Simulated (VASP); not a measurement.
Wanted: the native input for a VASP 6.6.1 run.

| Property | Result |
| --- | --- |
| Task | single point |
| Functional | PBEsol |
| Potentials or basis | VASP PAW PBE potentials, release 64 (Si, Ge_d) |
| Cutoff | 520 eV |
| k mesh | 6 × 6 × 6 |
| Occupations | gaussian, width 0.03 eV |
| Spin | no spin polarisation |
| Dipole correction | no |
| Further INCAR settings | ALGO = Normal; EDIFF = 1e-07; NBANDS = 31 |

The structure of Si7Ge lies in POSCAR:

```
Si7Ge
1.0
    5.4653950700      0.0000000000      0.0000000000
    0.0000000000      5.4653950700      0.0000000000
    0.0000000000      0.0000000000      5.4653950700
Si Ge
7 1
Direct
    0.2526152100      0.2526152100      0.2526152100
    0.0000000000      0.5000000000      0.5000000000
    0.5000000000      0.5000000000      0.0000000000
    0.5000000000      0.0000000000      0.5000000000
    0.7473847900      0.2526152100      0.7473847900
    0.7473847900      0.7473847900      0.2526152100
    0.2526152100      0.7473847900      0.7473847900
   -0.0316912279     -0.0316912279     -0.0316912279
```

This cell differs from its parent crystal: atom 8 (Ge) moved -0.300 Å towards its neighbour atom 1 (Si) at 2.391 Å.

One way to write it, as run:

INCAR

```
  PREC = Accurate
  ENCUT = 520
  EDIFF = 1E-7
  ISMEAR = 0
  SIGMA = 0.03
  LREAL = F
  LASPH = T
  NELM = 80
  ALGO = Normal
  ISIF = 2
  LWAVE = F
  LCHARG = T
  GGA = PS
  LELF = T
  LVHAR = T
  NBANDS = 31
```

KPOINTS

```
regular mesh
0
Gamma
  6 6 6
```

Potentials or basis: VASP PAW PBE potentials, release 64 (Si, Ge_d).

The run is started by

```console
$ cat potpaw_PBE.64/Si/POTCAR potpaw_PBE.64/Ge_d/POTCAR > POTCAR
$ mpirun -np 1 vasp_std > vasp.out
```

Results of the run:

The pressure is 0.3 GPa and the largest force is 2.354 eV/Å. The band gap on the k mesh is 0.14 eV (least direct gap 0.24 eV).

Caveat: the cell differs from its parent crystal (atom 8 (Ge) moved -0.300 Å towards its neighbour atom 1 (Si) at 2.391 Å); the PAW data sets were made with another functional, which shifts forces and pressure a little.

Wall time 69 s on 1 thread of Intel(R) Xeon(R) 6975P-C (Granite Rapids) (shared host), peak memory 0.33 GiB.
